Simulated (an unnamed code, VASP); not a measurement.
## AlP in VASP and in the unnamed code

```xyz
2
Lattice="0.0000 2.5807 2.5807 2.5807 0.0000 2.5807 2.5807 2.5807 0.0000" Properties=species:S:1:pos:R:3 pbc="T T T"
Al    0.0000    0.0000    0.0000
P     1.2903    1.2903    1.2903
```

Alike in both runs: task single point; functional PBE; k mesh 4 × 4 × 4; no spin polarisation.

|  | VASP | unnamed code |
| --- | --- | --- |
| version | VASP 6.6.1 | unnamed-code-dev |
| potentials or method | VASP PAW PBE potentials, release 64 (Al, P), cutoff 500 eV | hard PAW set made for 700 eV |
| occupations | gaussian, width 0.01 eV | fixed |

```tsv
	VASP	unnamed code	unnamed code less VASP
gap on the k mesh at the Fermi level (eV)	1.16	1.16	+0.001
```

The k mesh is coarse, so the values compare programs but aren't converged.
